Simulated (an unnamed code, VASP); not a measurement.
## PbS: VASP beside the unnamed code

```
Pb S
1.0
     8.39232    0.00000    0.00000
     0.00000    8.39232    0.00000
     0.00000    0.00000   24.54046
Pb S
12 12
Direct
  0.25000 0.25000 0.32599
  0.25000 0.75000 0.32599
  0.75000 0.25000 0.32599
  0.75000 0.75000 0.32599
  0.50047 0.49710 0.44205
  0.50050 0.99983 0.44222
  0.00045 0.49988 0.44227
  0.00041 0.99707 0.44199
  0.74765 0.73799 0.55929
  0.75678 0.24375 0.56076
  0.25711 0.74328 0.56072
  0.24772 0.23825 0.55924
  0.50000 0.50000 0.32599
  0.50000 0.00000 0.32599
  0.00000 0.50000 0.32599
  0.00000 0.00000 0.32599
  0.74895 0.75022 0.44207
  0.75073 0.25007 0.43955
  0.25078 0.75005 0.43954
  0.24901 0.25023 0.44206
  0.00548 0.00987 0.56326
  0.99446 0.51448 0.56320
  0.49429 0.01424 0.56301
  0.50567 0.50949 0.56339
```

Alike in both runs: task single point; functional PBE; dispersion D3(BJ); k mesh 2 × 2 × 1; occupations gaussian, width 0.05 eV; no spin polarisation.

|  | VASP | unnamed code |
| --- | --- | --- |
| version | VASP 6.6.1 | unnamed code |
| potentials or method | VASP PAW PBE potentials, release 64 (Pb_d, S) | scalar-relativistic, plane waves, PAW |
| plane-wave cutoff (eV) | 520 | 420 |
| valence electrons in the cell | 240 | 240 |

|  | VASP | unnamed code | unnamed code less VASP |
| --- | --- | --- | --- |
| gap on the k mesh at the Fermi level (eV) | 0.85 | 0.85 | 0.000 |
| least direct gap on the mesh (eV) | 0.85 | 0.85 | 0.000 |
| rms of the force components (eV/Å) | 0.075 | 0.076 | +0.0009 |

Neither program's run includes spin-orbit coupling.

How long it took:

|  | VASP | unnamed code |
| --- | --- | --- |
| wall time | not given | 21 s |
| run on | 4 cores (one MPI rank each) | 4 threads |
| processor | Intel Xeon 6975P-C (Granite Rapids) | Intel Xeon Platinum 8259CL (Skylake/Cascade Lake) |
| launch command | `mpirun -np 4 vasp_std > vasp.out` | `dft run input.yaml --threads 4 --pin off --max-ram 10240MiB --backend cpu --events-out ev --progress --plain --runs-dir out` |

Each run was timed once on a host shared with other jobs, which can slow it. A run may also have computed things that aren't shown. The unnamed code was a development build.
